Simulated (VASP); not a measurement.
# Fe (Fd-3m) in VASP: a series of runs

The runs below take Fe through electric field gradients, with PBE.

Program: VASP 6.6.1. These are calculated values, not measurements. Logs are shortened: lines on timing, memory, paths and dates and some standing lists are left out, and cuts for length are marked.

## Step 1: The cell of the first run

The structure is cubic, space group Fd-3m (No. 227). The conventional cell has a = 4.806 Å, b = 4.806 Å, c = 4.806 Å, α = 90.00°, β = 90.00°, γ = 90.00°. Within 2.8 Å of Fe (site symmetry -43m) lie 4 Fe at 2.08 Å.

This isn't the form of Fe at room conditions, which is bcc.

## Step 2: Electric field gradients, PBE, collinear spin, ferromagnetic start (13.88 Å³/atom)

INCAR

```
PREC = Accurate
ENCUT = 520
EDIFF = 1E-8
ISMEAR = -1
SIGMA = 0.03
LREAL = False
LASPH = True
NELM = 150
ALGO = Normal
ISIF = 2
LWAVE = False
LCHARG = False
ISPIN = 2
MAGMOM = 3 3
LORBIT = 11
LMAXMIX = 4
GGA = PE
LEFG = True
NBANDS = 19
```

KPOINTS

```
regular mesh
0
Gamma
  13 13 13
```

POSCAR

```
Fe
1.0
    0.0000000000      2.4032251254      2.4032251254
    2.4032251254      0.0000000000      2.4032251254
    2.4032251254      2.4032251254      0.0000000000
Fe
2
Direct
    0.0000000000      0.0000000000      0.0000000000
    0.2500000000      0.2500000000      0.2500000000
```

Potentials or basis: VASP PAW PBE potentials, release 64 (Fe).

Run with:

```console
$ cat potpaw_PBE.64/Fe/POTCAR > POTCAR
$ mpirun -np 1 vasp_std > vasp.out
```

OUTCAR:

```text
PREC = Accurate
   ENCUT = 520
   EDIFF = 1E-8
   ISMEAR = -1
   LREAL = False
   LASPH = True
   NELM = 150
   ISIF = 2
   ISPIN = 2
   LORBIT = 11
   GGA = PE

 ion  position               nearest neighbor table
   1  0.000  0.000  0.000-   2 2.08   2 2.08   2 2.08   2 2.08
   2  0.250  0.250  0.250-   1 2.08   1 2.08   1 2.08   1 2.08

  LATTYP: Found a face centered cubic cell.
 ALAT       =     4.8064502508

  Lattice vectors:

 A1 = (   0.0000000000,   2.4032251254,   2.4032251254)
 A2 = (   2.4032251254,   0.0000000000,   2.4032251254)
 A3 = (   2.4032251254,   2.4032251254,   0.0000000000)

Analysis of symmetry for initial positions (statically):
=====================================================================
 Subroutine PRICEL returns:
 Original cell was already a primitive cell.

 Routine SETGRP: Setting up the symmetry group for a
 face centered cubic supercell.

 Subroutine GETGRP returns: Found 48 space group operations
 (whereof 24 operations were pure point group operations)
 out of a pool of 48 trial point group operations.

The static configuration has the point symmetry T_d .
 The point group associated with its full space group is O_h .

Analysis of symmetry for dynamics (positions and initial velocities):
=====================================================================
 Subroutine PRICEL returns:
 Original cell was already a primitive cell.

 Routine SETGRP: Setting up the symmetry group for a
 face centered cubic supercell.

 Subroutine GETGRP returns: Found 48 space group operations
 (whereof 24 operations were pure point group operations)
 out of a pool of 48 trial point group operations.

The dynamic configuration has the point symmetry T_d .
 The point group associated with its full space group is O_h .

Analysis of structural, dynamic, and magnetic symmetry:
=====================================================================
 Subroutine PRICEL returns:
 Original cell was already a primitive cell.

 Routine SETGRP: Setting up the symmetry group for a
[... 160 lines left out ...]
 cond. band min:       3.9503723937   @ k =   0.3846   0.0000   0.0000
 fundamental gap:      0.0190362297
 Fermi energy:         3.9440224080

 spin component 1

 k-point     1 :       0.0000    0.0000    0.0000
  band No.  band energies     occupation
      1      -2.8946      1.00000
      2       1.0557      1.00000
      3       1.0557      1.00000
      4       1.4027      1.00000
      5       1.4027      1.00000
      6       1.4027      1.00000
[... 517 lines left out ...]
     18      22.7867      0.00000
     19      24.7226      0.00000

 [... further k-points ...]

 spin component 2

 k-point     1 :       0.0000    0.0000    0.0000
  band No.  band energies     occupation
      1      -2.8946      1.00000
      2       1.0557      1.00000
      3       1.0557      1.00000
      4       1.4027      1.00000
      5       1.4027      1.00000
      6       1.4027      1.00000
[... 517 lines left out ...]
     18      22.7867      0.00000
     19      24.7226      0.00000

 [... further k-points ...]
[... 5 lines left out ...]
  --------------------------------------------------------------------------------------
  -------------------------------------------------------------------------------------
  Total        0.8825195      0.8825195      0.8825195     -0.0000000      0.0000000      0.0000000
  in kB       50.9356143     50.9356143     50.9356143     -0.0000000      0.0000000      0.0000000
  external PRESSURE =      50.9356143 kB  Pullay stress =       0.0000000 kB

 VOLUME and BASIS-vectors are now :
 -----------------------------------------------------------------------------
  energy-cutoff  :      520.00
  volume of cell :       27.76
      direct lattice vectors                 reciprocal lattice vectors
     0.000000000  2.403225125  2.403225125    -0.208053750  0.208053750  0.208053750
     2.403225125  0.000000000  2.403225125     0.208053750 -0.208053750  0.208053750
     2.403225125  2.403225125  0.000000000     0.208053750  0.208053750 -0.208053750

 POSITION                                       TOTAL-FORCE (eV/Angst)
 -----------------------------------------------------------------------------------
      0.00000      0.00000      0.00000         0.000000      0.000000      0.000000
      1.20161      1.20161      1.20161        -0.000000     -0.000000      0.000000
 -----------------------------------------------------------------------------------
    total drift:                                0.000000      0.000000      0.000000

  FREE ENERGIE OF THE ION-ELECTRON SYSTEM (eV)
  ---------------------------------------------------
  free  energy   TOTEN  =       -13.9838743636 eV

  energy  without entropy=      -13.9772969598  energy(sigma->0) =      -13.98058566

 Electric field gradients (V/A^2)
---------------------------------------------------------------------
 ion       V_xx      V_yy      V_zz      V_xy      V_xz      V_yz
---------------------------------------------------------------------
   1      -0.000     0.000     0.000     0.001     0.001     0.001
   2      -0.000     0.000     0.000     0.001     0.001     0.001
---------------------------------------------------------------------

 Electric field gradients after diagonalization (V/A^2)
 (convention: |V_zz| > |V_xx| > |V_yy|)
----------------------------------------------------------------------
 ion       V_xx      V_yy      V_zz     asymmetry (V_yy - V_xx)/ V_zz
----------------------------------------------------------------------
   1      -0.001    -0.001     0.003       0.000
   2      -0.001    -0.001     0.003       0.000
----------------------------------------------------------------------

           NMR quadrupolar parameters

 Cq : quadrupolar parameter    Cq=e*Q*V_zz/h
 eta: asymmetry parameters     (V_yy - V_xx)/ V_zz
 Q  : nuclear electric quadrupole moment in mb (millibarn)
----------------------------------------------------------------------
 ion       Cq(MHz)       eta       Q (mb)
----------------------------------------------------------------------
   1       0.000       0.000       1.000
   2       0.000       0.000       1.000
----------------------------------------------------------------------

 total charge

# of ion       s       p       d       tot
------------------------------------------
    1        0.600   0.462   6.502   7.563
    2        0.600   0.462   6.502   7.563
--------------------------------------------------
tot          1.199   0.923  13.004  15.126

 magnetization (x)

# of ion       s       p       d       tot
------------------------------------------
    1       -0.000  -0.000   0.000   0.000
    2       -0.000  -0.000   0.000   0.000
--------------------------------------------------
tot         -0.000  -0.000   0.000   0.000
```

OSZICAR:

```text
N       E                     dE             d eps       ncg     rms          rms(c)
DAV:   1     0.879134689959E+02    0.87913E+02   -0.75521E+03  6648   0.106E+03
DAV:   2    -0.975138727626E+01   -0.97665E+02   -0.85934E+02  6399   0.200E+02
DAV:   3    -0.135661243558E+02   -0.38147E+01   -0.36487E+01  7096   0.524E+01
DAV:   4    -0.136018031927E+02   -0.35679E-01   -0.35657E-01  7238   0.482E+00
DAV:   5    -0.136022623549E+02   -0.45916E-03   -0.45915E-03  7219   0.508E-01    0.181E+01
DAV:   6    -0.140814572917E+02   -0.47919E+00   -0.53157E+00  7693   0.421E+01    0.283E+00
DAV:   7    -0.139792055263E+02    0.10225E+00   -0.56930E-01  7708   0.142E+01    0.251E+00
DAV:   8    -0.139823251986E+02   -0.31197E-02   -0.18427E-02  8593   0.227E+00    0.970E-01
DAV:   9    -0.139840453865E+02   -0.17202E-02   -0.49708E-03  8992   0.106E+00    0.541E-01
DAV:  10    -0.139837384535E+02    0.30693E-03   -0.13160E-03  9220   0.585E-01    0.136E-01
DAV:  11    -0.139838509537E+02   -0.11250E-03   -0.11369E-04  8206   0.159E-01    0.452E-02
DAV:  12    -0.139838760801E+02   -0.25126E-04   -0.18125E-05  9167   0.717E-02    0.138E-02
DAV:  13    -0.139838742559E+02    0.18242E-05   -0.35655E-06  9589   0.232E-02    0.792E-03
DAV:  14    -0.139838744190E+02   -0.16312E-06   -0.26856E-07  7120   0.675E-03    0.242E-03
DAV:  15    -0.139838743742E+02    0.44798E-07   -0.83895E-08  9773   0.386E-03    0.436E-04
DAV:  16    -0.139838743407E+02    0.33502E-07   -0.44225E-09  3866   0.826E-04    0.935E-05
DAV:  17    -0.139838743547E+02   -0.13946E-07   -0.13788E-09  3693   0.520E-04    0.110E-04
DAV:  18    -0.139838743636E+02   -0.89676E-08   -0.20507E-10  3620   0.154E-04
   1 F= -.13983874E+02 E0= -.13980586E+02  d E =-.657740E-02  mag=    -0.0000
```

stdout:

```text
POSCAR found type information on POSCAR Fe
 POSCAR found :  1 types and       2 ions
 scaLAPACK will be used
 LDA part: xc-table for (Slater+PW92), standard interpolation
 POSCAR, INCAR and KPOINTS ok, starting setup
 FFT: planning ... GRIDC
 FFT: planning ... GRID_SOFT
 FFT: planning ... GRID
 WAVECAR not read
 entering main loop
ion   1

ion   2
```

Run time: 61 s. Hardware: 1 thread of Intel Xeon 6975P-C (Granite Rapids), shared host; peak memory 0.21 GiB.

Results:

* Free energy: -13.9839 eV
* Pressure: 5.1 GPa
* Band gap on the k mesh: zero (filled and empty bands overlap)
* Net moment: 0.00 μB per cell
* Largest electric field gradient by atom: under 0.05 V/Å² on every atom
* Valence electrons inside the program's atomic spheres: Fe 7.56

Levels at points of the mesh, in eV from the Fermi level:
Spin up:
```csv
k point,band 5,band 6,band 7,band 8,band 9,band 10,band 11,band 12
"(0.00, 0.00, 0.00)",-2.54,-2.54,-0.40,-0.40,-0.40,1.32,1.32,14.72
```
Spin down:
```
           k point  band 5  band 6  band 7  band 8  band 9  band 10  band 11  band 12
(0.00, 0.00, 0.00)   -2.54   -2.54   -0.40   -0.40   -0.40     1.32     1.32    14.72
```

Caveat: the cell stands under pressure; the moments typed at the start vanished in this run.

(Continued in part 2 of 2.)
